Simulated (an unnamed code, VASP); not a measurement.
## RuCNO in VASP and in the unnamed code

INCAR

```
PREC     = Accurate       # precision mode
ENCUT    = 520            # plane-wave cutoff, eV
EDIFF    = 1E-7           # SCF threshold, eV
ISMEAR   = 0              # smearing method
SIGMA    = 0.1            # smearing width, eV
LREAL    = F              # projectors in reciprocal space
LASPH    = T              # aspherical terms in the spheres
NELM     = 150            # most SCF steps
ALGO     = Normal         # electronic algorithm
ISIF     = 2              # what is computed and relaxed
LWAVE    = F              # write WAVECAR
LCHARG   = F              # write CHGCAR
ISPIN    = 2              # spin polarisation
MAGMOM   = 1 0 0 0        # initial moments
LORBIT   = 11             # projections on sites
LMAXMIX  = 4              # l up to which the mixer works
GGA      = PE             # functional
NBANDS   = 26             # bands
```

The input KPOINTS:

```
regular mesh
0
Gamma
  6 6 6
```

File POSCAR:

```
RuCNO
1.0
    2.5345426206     -2.6647022088      0.0000000000
    2.5345426206      2.6647022088      0.0000000000
    0.0000000000      0.0000000000      3.7854428632
Ru C N O
1 1 1 1
Direct
    0.0000000000      0.0000000000      0.0000000000
    0.5000000000      0.5000000000      0.0000000000
    0.0000000000      0.0000000000      0.5000000000
    0.5000000000      0.5000000000      0.5000000000
```

Input for the unnamed code:

```yaml
crystal:
  lattice:
    - [2.5345426206, -2.6647022088, 0.0]
    - [2.5345426206, 2.6647022088, 0.0]
    - [0.0, 0.0, 3.7854428632]
  atoms:
    - { symbol: Ru, position: [0.0, 0.0, 0.0], spin: 1.0 }
    - { symbol: C, position: [0.5, 0.5, 0.0] }
    - { symbol: "N", position: [0.0, 0.0, 0.5] }
    - { symbol: O, position: [0.5, 0.5, 0.5] }
basis:
  ecutwfc: 420
kpoints:
  mp_grid: { grid: [6, 6, 6] }
hamiltonian:
  xc: pbe
scf:
  occupations: { method: gaussian, width: 0.1 }
  lower_state_search: "off"
output:
  forces: true
  stress: true
  eigenvalues: true
  populations: true
magnetization:
  spin_polarized: true
```

Alike in both runs: task single point; functional PBE; k mesh 6 × 6 × 6; occupations gaussian, width 0.1 eV; collinear spin.

```csv
,VASP,unnamed code
version,VASP 6.6.1,unnamed code
potentials or method,"VASP PAW PBE potentials, release 64 (Ru_pv, C, N, O), cutoff 520 eV","scalar-relativistic, plane waves, PAW"
valence electrons in the cell,29,31
```

```csv
,VASP,unnamed code,unnamed code less VASP
gap on the k mesh at the Fermi level (eV),none,none,-
pressure (GPa),-27.1,-26.8,+0.24
"traceless stress, the component that is largest in VASP (GPa)",-15.05,-14.63,+0.421
net moment per atom (μB),0.00,0.08,+0.078
size of the moment on the site where the two differ most (μB),0.00,0.23,+0.231
```

Site moments also hang on the region over which each program counts them. A gap of «none» marks a metal or a gap that the smearing closes. VASP's potentials hold 29 valence electrons a cell and the unnamed code's 31, so a difference there can come from the potentials and not from the codes.
